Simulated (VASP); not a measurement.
# LiPr3N2 in VASP: a series of runs

The runs below take LiPr3N2 through single point, with PBE.

Everything below comes from runs of VASP 6.6.1. Logs are shortened: lines on timing, memory, paths and dates and some standing lists are left out, and cuts for length are marked.

**1. The cell of the first run**

The typed cell holds 6 atoms: a = 5.150 Å, b = 5.150 Å, c = 4.921 Å, α = 90.00°, β = 90.00°, γ = 90.00°.

The cell was generated, and may not be a known phase.

**2. Single point, PBE**

INCAR reads:

```
SYSTEM = LiPr3N2
PREC = Accurate
ENCUT = 750
EDIFF = 1E-6
ISMEAR = 0
SIGMA = 0.2
LREAL = .FALSE.
LASPH = .TRUE.
NELM = 200
ALGO = Normal
ISIF = 2
LWAVE = .FALSE.
LCHARG = .TRUE.
GGA = PE
LELF = .TRUE.
LVHAR = .TRUE.
NBANDS = 32
GGA_COMPAT = .FALSE.
LMAXMIX = 6
```

KPOINTS reads:

```
Automatic mesh
0
G
  3 3 3
  0 0 0
```

POSCAR reads:

```
LiPr3N2
1.0
    5.1499353790      0.0000000000      0.0000000000
    0.0000000000      5.1499353790      0.0000000000
    0.0000000000      0.0000000000      4.9206658300
Li Pr N
1 3 2
Direct
    0.5000000000      0.5000000000      0.3022160337
    0.5000000000      0.0000000000      0.8022406913
    0.0000000000      0.5000000000      0.8022406913
    0.0000000000      0.0000000000      1.3022262112
    0.5000000000      0.0000000000      0.3023298413
    0.0000000000      0.5000000000      0.3023298413
```

Potentials or basis: VASP PAW PBE potentials, release 64 (Li_sv, Pr_3, N), 4f in core.

Run with:

```bash
$ cat potpaw_PBE.64/Li_sv/POTCAR potpaw_PBE.64/Pr_3/POTCAR potpaw_PBE.64/N/POTCAR > POTCAR
$ mpirun -np 1 vasp_std > vasp.out
```

OUTCAR:

```text
SYSTEM = LiPr3N2
   PREC = Accurate
   ENCUT = 750
   EDIFF = 1E-6
   ISMEAR = 0
   LREAL = .FALSE.
   LASPH = .TRUE.
   NELM = 200
   ISIF = 2
   GGA = PE

 ion  position               nearest neighbor table
   1  0.500  0.500  0.302-
   2  0.500  0.000  0.802-   5 2.46   5 2.46   4 3.56   4 3.56   4 3.56   4 3.56   3 3.64   3 3.64
                             3 3.64   3 3.64
   3  0.000  0.500  0.802-   6 2.46   6 2.46   4 3.56   4 3.56   4 3.56   4 3.56   2 3.64   2 3.64
                             2 3.64   2 3.64
   4  0.000  0.000  0.302-   5 2.57   6 2.57   6 2.57   5 2.57   3 3.56   2 3.56   2 3.56   3 3.56
                             3 3.56   2 3.56   3 3.56   2 3.56
   5  0.500  0.000  0.302-   2 2.46   2 2.46   4 2.57   4 2.57
   6  0.000  0.500  0.302-   3 2.46   3 2.46   4 2.57   4 2.57

  LATTYP: Found a simple tetragonal cell.
 ALAT       =     5.1499353790
 C/A-ratio  =     0.9554810824

  Lattice vectors:

 A1 = (   5.1499353790,   0.0000000000,   0.0000000000)
 A2 = (   0.0000000000,   5.1499353790,   0.0000000000)
 A3 = (   0.0000000000,   0.0000000000,   4.9206658300)

Analysis of symmetry for initial positions (statically):
=====================================================================
 Subroutine PRICEL returns:
 Original cell was already a primitive cell.

 Routine SETGRP: Setting up the symmetry group for a
 simple tetragonal supercell.

 Subroutine GETGRP returns: Found  8 space group operations
 (whereof  8 operations were pure point group operations)
 out of a pool of 16 trial point group operations.

The static configuration has the point symmetry C_4v.

Analysis of symmetry for dynamics (positions and initial velocities):
=====================================================================
 Subroutine PRICEL returns:
 Original cell was already a primitive cell.

 Routine SETGRP: Setting up the symmetry group for a
 simple tetragonal supercell.

 Subroutine GETGRP returns: Found  8 space group operations
 (whereof  8 operations were pure point group operations)
 out of a pool of 16 trial point group operations.

The dynamic configuration has the point symmetry C_4v.

 Subroutine INISYM returns: Found  8 space group operations
 (whereof  8 operations are pure point group operations),
 and found     1 'primitive' translations

----------------------------------------------------------------------------------------

                                     Primitive cell

  volume of cell :     130.5051

  direct lattice vectors                    reciprocal lattice vectors
     5.149935379  0.000000000  0.000000000     0.194177194  0.000000000  0.000000000
     0.000000000  5.149935379  0.000000000     0.000000000  0.194177194  0.000000000
     0.000000000  0.000000000  4.920665830     0.000000000  0.000000000  0.203224530

  length of vectors
     5.149935379  5.149935379  4.920665830     0.194177194  0.194177194  0.203224530

  position of ions in fractional coordinates (direct lattice)
     0.500000000  0.500000000  0.302216034
     0.500000000  0.000000000  0.802240691
     0.000000000  0.500000000  0.802240691
     0.000000000  0.000000000  0.302226211
     0.500000000  0.000000000  0.302329841
     0.000000000  0.500000000  0.302329841

  ion indices of the primitive-cell ions
   primitive index   ion index
                 1           1
                 2           2
                 3           3
                 4           4
                 5           5
                 6           6

----------------------------------------------------------------------------------------

 KPOINTS: Automatic mesh

Automatic generation of k-mesh.
 Grid dimensions read from file:
 generate k-points for:    3    3    3

 Generating k-lattice:

  Cartesian coordinates                     Fractional coordinates (reciprocal lattice)
     0.064725731  0.000000000  0.000000000     0.333333333  0.000000000  0.000000000
     0.000000000  0.064725731  0.000000000     0.000000000  0.333333333  0.000000000
     0.000000000  0.000000000  0.067741510     0.000000000  0.000000000  0.333333333

  Length of vectors
     0.064725731  0.064725731  0.067741510

  Shift w.r.t. Gamma in fractional coordinates (k-lattice)
     0.000000000  0.000000000  0.000000000

 Subroutine IBZKPT returns following result:
 ===========================================

 Found      6 irreducible k-points:

 Following reciprocal coordinates:
            Coordinates               Weight
  0.000000  0.000000  0.000000      1.000000
  0.333333  0.000000  0.000000      4.000000
  0.333333  0.333333  0.000000      4.000000
  0.000000  0.000000  0.333333      2.000000
  0.333333  0.000000  0.333333      8.000000
  0.333333  0.333333  0.333333      8.000000
   k-points           NKPTS =      6   k-points in BZ     NKDIM =      6   number of bands    NBANDS=     32
   number of dos      NEDOS =    301   number of ions     NIONS =      6
   total plane-waves  NPLWV = 110592
   dimension x,y,z NGX =    48 NGY =   48 NGZ =   48
   dimension x,y,z NGXF=    96 NGYF=   96 NGZF=   96
   ions per type =               1   3   2
   NGX,Y,Z   is equivalent  to a cutoff of  15.49, 15.49, 16.22 a.u.
   NGXF,Y,Z  is equivalent  to a cutoff of  30.99, 30.99, 32.43 a.u.
 SYSTEM =  LiPr3N2
   PREC   = accura    normal or accurate (medium, high low for compatibility)
   ISTART =      0    job   : 0-new  1-cont  2-samecut
   ICHARG =      2    charge: 1-file 2-atom 10-const
   ISPIN  =      1    spin polarized calculation?
   LNONCOLLINEAR =      F non collinear calculations
   LSORBIT =      F    spin-orbit coupling
   LASPH  =      T    aspherical Exc in radial PAW
   ENCUT  =  750.0 eV  55.12 Ry    7.42 a.u.  11.50 11.50 10.99*2*pi/ulx,y,z
   NELM   =    200;   NELMIN=  2; NELMDL= -5     # of ELM steps
   EDIFF  = 0.1E-05   stopping-criterion for ELM
   LREAL  =      F    real-space projection
   EDIFFG = 0.1E-04   stopping-criterion for IOM
   NSW    =      0    number of steps for IOM
   IBRION =     -1    ionic relax: 0-MD 1-quasi-New 2-CG
   NFREE  =      0    steps in history (QN), initial steepest desc. (CG)
   ISIF   =      2    stress and relaxation
   ISYM   =      2    0-nonsym 1-usesym 2-fastsym
   POTIM  = 0.5000    time-step for ionic-motion
   TEBEG  =    0.0;   TEEND  =   0.0 temperature during run
   PSTRESS=    0.0 pullay stress
   NELECT =      46.0000    total number of electrons
   NUPDOWN=      -1.0000    fix difference up-down
   EMIN   =  10.00;   EMAX   =-10.00  energy-range for DOS
   EFERMI =   0.00;   METHOD = LEGACY
   ISMEAR =     0;   SIGMA  =   0.20  broadening in eV -4-tet -1-fermi 0-gaus
   EFERMI_NEDOS =   21; number of points for ismear=-14 and -15
   IALGO  =     38    algorithm
   IMIX   =      4    mixing-type and parameters
     AMIX     =   0.40;   BMIX     =  1.00
     AMIX_MAG =   1.60;   BMIX_MAG =  1.00
  volume/ion in A,a.u.               =      21.75       146.78
  Fermi-wavevector in a.u.,A,eV,Ry     =   1.156427  2.185331 18.195396  1.337324
  Thomas-Fermi vector in A             =   2.293047
   LORBIT       =      0    0 simple, 1 ext, 2 COOP (PROOUT), +10 PAW based schemes
   GGA     = PE    functional components
   LHFCALC =     F    Hartree Fock is set to
   AEXX    =    0.0000 exact exchange contribution
   IVDW    =     0    specifies the selected vdW correction
   LEPSILON=     F    determine dielectric tensor
   LRPA    =     F    only Hartree local field effects (RPA)
 non-spin polarized calculation
 Gauss-broadening in eV      SIGMA  =   0.20
  energy-cutoff  :      750.00
  volume of cell :      130.51
 maximum number of plane-waves:      6102
 NGX is ok and might be reduce to    48
   NGX = 23   NGY = 23   NGZ = 21

 number of electron      46.0000004 magnetization

 Free energy of the ion-electron system (eV)
  ---------------------------------------------------
  ext. energy  EPLUGINS =         0.00000000
  ---------------------------------------------------
  free energy    TOTEN  =       -35.36298774 eV

  energy without entropy =      -35.27793784  energy(sigma->0) =      -35.32046279

 E-fermi :   3.3478     XC(G=0):  -9.7733

 val. band max:        3.2323456031   @ k =   0.3333   0.0000   0.0000
 cond. band min:       3.3666145211   @ k =   0.0000   0.0000   0.0000
 fundamental gap:      0.1342689180
 Fermi energy:         3.3478080139

 k-point     1 :       0.0000    0.0000    0.0000
  band No.  band energies     occupation
      1     -42.4102      2.00000
      2     -32.6392      2.00000
      3     -32.4998      2.00000
      4     -32.1278      2.00000
      5     -15.1528      2.00000
      6     -15.1528      2.00000
[... 24 lines left out ...]
     31       7.8155      0.00000
     32       8.2714      0.00000

 k-point     2 :       0.3333    0.0000    0.0000
  band No.  band energies     occupation
      1     -42.4102      2.00000
      2     -32.6015      2.00000
      3     -32.5303      2.00000
      4     -32.1349      2.00000
      5     -15.0263      2.00000
      6     -14.9678      2.00000
[... 24 lines left out ...]
     31       6.5885      0.00000
     32       7.9572      0.00000

 k-point     3 :       0.3333    0.3333    0.0000
  band No.  band energies     occupation
      1     -42.4102      2.00000
      2     -32.5788      2.00000
      3     -32.5430      2.00000
      4     -32.1443      2.00000
      5     -15.1537      2.00000
      6     -14.9451      2.00000
[... 24 lines left out ...]
     31       7.2944      0.00000
     32       7.3625      0.00000

 k-point     4 :       0.0000    0.0000    0.3333
  band No.  band energies     occupation
      1     -42.4102      2.00000
      2     -32.6204      2.00000
      3     -32.4979      2.00000
      4     -32.1460      2.00000
      5     -15.0602      2.00000
      6     -15.0602      2.00000
[... 24 lines left out ...]
     31       7.2853      0.00000
     32       8.0262      0.00000

 k-point     5 :       0.3333    0.0000    0.3333
  band No.  band energies     occupation
      1     -42.4102      2.00000
      2     -32.5888      2.00000
      3     -32.5273      2.00000
      4     -32.1470      2.00000
      5     -15.1465      2.00000
      6     -14.9740      2.00000
[... 24 lines left out ...]
     31       7.0268      0.00000
     32       7.6622      0.00000

 k-point     6 :       0.3333    0.3333    0.3333
  band No.  band energies     occupation
      1     -42.4102      2.00000
      2     -32.5718      2.00000
      3     -32.5410      2.00000
      4     -32.1486      2.00000
      5     -15.3591      2.00000
      6     -15.0419      2.00000
[... 24 lines left out ...]
     31       7.6606      0.00000
     32       8.3663      0.00000

------------------------ aborting loop because EDIFF is reached ----------------------------------------

  FORCE on cell =-STRESS in cart. coord.  units (eV):
  Direction    XX          YY          ZZ          XY          YZ          ZX
  --------------------------------------------------------------------------------------
  -------------------------------------------------------------------------------------
  Total        0.0003779      0.0003779      0.0405622      0.0000000     -0.0000000      0.0000000
  in kB        0.0046393      0.0046393      0.4979717      0.0000000     -0.0000000      0.0000000
  external PRESSURE =       0.1690835 kB  Pullay stress =       0.0000000 kB

 VOLUME and BASIS-vectors are now :
 -----------------------------------------------------------------------------
  energy-cutoff  :      750.00
  volume of cell :      130.51
      direct lattice vectors                 reciprocal lattice vectors
     5.149935379  0.000000000  0.000000000     0.194177194  0.000000000  0.000000000
     0.000000000  5.149935379  0.000000000     0.000000000  0.194177194  0.000000000
     0.000000000  0.000000000  4.920665830     0.000000000  0.000000000  0.203224530

 POSITION                                       TOTAL-FORCE (eV/Angst)
 -----------------------------------------------------------------------------------
      2.57497      2.57497      1.48710         0.000000      0.000000      0.000897
      2.57497      0.00000      3.94756         0.000000     -0.000000      0.000240
      0.00000      2.57497      3.94756         0.000000     -0.000000      0.000240
      0.00000      0.00000      1.48715         0.000000     -0.000000      0.000347
      2.57497      0.00000      1.48766         0.000000     -0.000000     -0.000862
      0.00000      2.57497      1.48766         0.000000     -0.000000     -0.000862
 -----------------------------------------------------------------------------------
    total drift:                                0.000000      0.000000      0.000019

  FREE ENERGIE OF THE ION-ELECTRON SYSTEM (eV)
  ---------------------------------------------------
  free  energy   TOTEN  =       -35.3629877366 eV

  energy  without entropy=      -35.2779378425  energy(sigma->0) =      -35.32046279
```

It took 35 s on 1 thread of Intel Xeon 6975P-C (Granite Rapids), shared host; peak memory 0.34 GiB.

Results:

* Free energy: -35.3630 eV
* Pressure: 0.0 GPa
* Band gap on the k mesh: zero (bands 23 and 24 overlap by 0.48 eV)

Caveat: the k points lie up to 0.43 Å⁻¹ apart; spin-orbit coupling is left out, which moves the levels of the heavy elements; the 4f electrons are frozen in the core, so they carry no moment and show no levels; the run has no spin polarisation. Spin polarisation is off, so any magnetic state and its effect on volume and gap are missing.

**3. Single point, PBE**

This run uses another cell than the first one, of 20.84 Å³/atom.

INCAR reads:

```
SYSTEM = LiPr3N2
PREC     = Accurate       ! precision mode
ENCUT    = 750            ! plane-wave cutoff, eV
EDIFF    = 1E-6           ! SCF threshold, eV
ISMEAR   = 0              ! smearing method
SIGMA    = 0.2            ! smearing width, eV
LREAL    = .FALSE.        ! projectors in reciprocal space
LASPH    = .TRUE.         ! aspherical terms in the spheres
NELM     = 200            ! most SCF steps
ALGO     = Normal         ! electronic algorithm
ISIF     = 2              ! what is computed and relaxed
LWAVE    = .FALSE.        ! write WAVECAR
LCHARG   = .FALSE.        ! write CHGCAR
GGA      = PE             ! functional
NBANDS   = 32             ! bands
GGA_COMPAT= .FALSE.      
LMAXMIX  = 6              ! l up to which the mixer works
```

KPOINTS reads:

```
regular mesh
0
G
  5 5 2
  0 0 0
```

POSCAR reads:

```
LiPr3N2
1.0
    3.2127273064      0.0000000000      0.0000000000
    0.0000000000      3.2127273064      0.0000000000
    0.0000000000      0.0000000000     12.1167794594
Li Pr N
1 3 2
Direct
    0.0000000000      0.0000000000      0.0000000000
    0.5000000000      0.5000000000      0.2511500760
    0.5000000000      0.5000000000      0.5000000000
    0.5000000000      0.5000000000      0.7488499240
    0.0000000000      0.0000000000      0.3557870252
    0.0000000000      0.0000000000      0.6442129748
```

Potentials or basis: VASP PAW PBE potentials, release 64 (Li_sv, Pr_3, N), 4f in core.

Run with:

```bash
$ cat potpaw_PBE.64/Li_sv/POTCAR potpaw_PBE.64/Pr_3/POTCAR potpaw_PBE.64/N/POTCAR > POTCAR
$ mpirun -np 1 vasp_std > vasp.out
```

OUTCAR:

```text
SYSTEM = LiPr3N2
   PREC = Accurate
   ENCUT = 750
   EDIFF = 1E-6
   ISMEAR = 0
   LREAL = .FALSE.
   LASPH = .TRUE.
   NELM = 200
   ISIF = 2
   GGA = PE

 ion  position               nearest neighbor table
   1  0.000  0.000  0.000-
   2  0.500  0.500  0.251-   5 2.60   5 2.60   5 2.60   5 2.60   3 3.02
   3  0.500  0.500  0.500-   2 3.02   4 3.02
   4  0.500  0.500  0.749-   6 2.60   6 2.60   6 2.60   6 2.60   3 3.02
   5  0.000  0.000  0.356-   2 2.60   2 2.60   2 2.60   2 2.60
   6  0.000  0.000  0.644-   4 2.60   4 2.60   4 2.60   4 2.60

  LATTYP: Found a simple tetragonal cell.
 ALAT       =     3.2127273064
[... 610 lines left out ...]
  -------------------------------------------------------------------------------------
  Total       -0.2993914     -0.2993914     -0.2926792      0.0000000     -0.0000000     -0.0000000
  in kB       -3.8354382     -3.8354382     -3.7494490      0.0000000     -0.0000000     -0.0000000
  external PRESSURE =      -3.8067752 kB  Pullay stress =       0.0000000 kB

 VOLUME and BASIS-vectors are now :
 -----------------------------------------------------------------------------
  energy-cutoff  :      750.00
  volume of cell :      125.06
      direct lattice vectors                 reciprocal lattice vectors
     3.212727306  0.000000000  0.000000000     0.311262023  0.000000000  0.000000000
     0.000000000  3.212727306  0.000000000     0.000000000  0.311262023  0.000000000
     0.000000000  0.000000000 12.116779459     0.000000000  0.000000000  0.082530181

 POSITION                                       TOTAL-FORCE (eV/Angst)
 -----------------------------------------------------------------------------------
      0.00000      0.00000      0.00000         0.000000     -0.000000      0.000000
      1.60636      1.60636      3.04313         0.000000      0.000000      0.052996
      1.60636      1.60636      6.05839         0.000000     -0.000000      0.000000
      1.60636      1.60636      9.07365        -0.000000      0.000000     -0.052996
      0.00000      0.00000      4.31099         0.000000     -0.000000     -0.011654
      0.00000      0.00000      7.80579         0.000000     -0.000000      0.011654
 -----------------------------------------------------------------------------------
    total drift:                                0.000000      0.000000      0.000000

  FREE ENERGIE OF THE ION-ELECTRON SYSTEM (eV)
  ---------------------------------------------------
  free  energy   TOTEN  =       -34.9061167433 eV

  energy  without entropy=      -34.8127995633  energy(sigma->0) =      -34.85945815
```

OSZICAR:

```text
N       E                     dE             d eps       ncg     rms          rms(c)
DAV:   1     0.439470537527E+03    0.43947E+03   -0.26586E+04   768   0.180E+03
DAV:   2    -0.158627914713E+01   -0.44106E+03   -0.42051E+03   888   0.397E+02
DAV:   3    -0.394460117606E+02   -0.37860E+02   -0.36941E+02  1224   0.107E+02
DAV:   4    -0.411598718916E+02   -0.17139E+01   -0.16986E+01  1192   0.220E+01
DAV:   5    -0.412206339755E+02   -0.60762E-01   -0.60741E-01  1104   0.353E+00    0.152E+01
DAV:   6    -0.358548409039E+02    0.53658E+01   -0.48323E+01  1096   0.288E+01    0.889E+00
DAV:   7    -0.350032230502E+02    0.85162E+00   -0.77522E+00  1040   0.126E+01    0.448E+00
DAV:   8    -0.349648940780E+02    0.38329E-01   -0.13135E+00  1008   0.550E+00    0.178E+00
DAV:   9    -0.349040274762E+02    0.60867E-01   -0.25434E-01  1288   0.288E+00    0.467E-01
DAV:  10    -0.349057416906E+02   -0.17142E-02   -0.18504E-02  1080   0.753E-01    0.314E-01
DAV:  11    -0.349061764908E+02   -0.43480E-03   -0.35700E-03  1120   0.367E-01    0.680E-02
DAV:  12    -0.349061236726E+02    0.52818E-04   -0.55565E-04  1232   0.110E-01    0.187E-02
DAV:  13    -0.349061173067E+02    0.63659E-05   -0.31023E-05  1032   0.334E-02    0.934E-03
DAV:  14    -0.349061167433E+02    0.56342E-06   -0.32476E-06   896   0.984E-03
   1 F= -.34906117E+02 E0= -.34859458E+02  d E =-.933172E-01
```

stdout:

```text
POSCAR found type information on POSCAR LiPrN
 POSCAR found :  3 types and       6 ions
 scaLAPACK will be used
 LDA part: xc-table for (Slater+PW92), standard interpolation
 POSCAR, INCAR and KPOINTS ok, starting setup
 FFT: planning ... GRIDC
 FFT: planning ... GRID_SOFT
 FFT: planning ... GRID
 WAVECAR not read
 entering main loop
```

It took 52 s on 1 thread of Intel Xeon 6975P-C (Granite Rapids), shared host; peak memory 0.34 GiB.

What came out:

| Item | Value |
| --- | --- |
| Free energy | -34.9061 eV |
| Pressure | -0.4 GPa |
| Largest force | 0.053 eV/Å |
| Band gap on the k mesh | zero (bands 23 and 24 overlap by 2.34 eV) |

Forces in eV/Å, atoms in the order of the input:
```
Li   0.000  0.000  0.000
Pr   0.000  0.000  0.053
Pr   0.000  0.000  0.000
Pr   0.000  0.000 -0.053
N    0.000  0.000 -0.012
N    0.000  0.000  0.012
```

Caveat: the k points lie up to 0.39 Å⁻¹ apart, too coarse for converged energies and pressures of a metal; spin-orbit coupling is left out, which moves the levels of the heavy elements; the 4f electrons are frozen in the core, so they carry no moment and show no levels; the run has no spin polarisation. Spin polarisation is off, so any magnetic state and its effect on volume and gap are missing.

The gap in the log of VASP goes by the Fermi energy; the results here count the filled bands.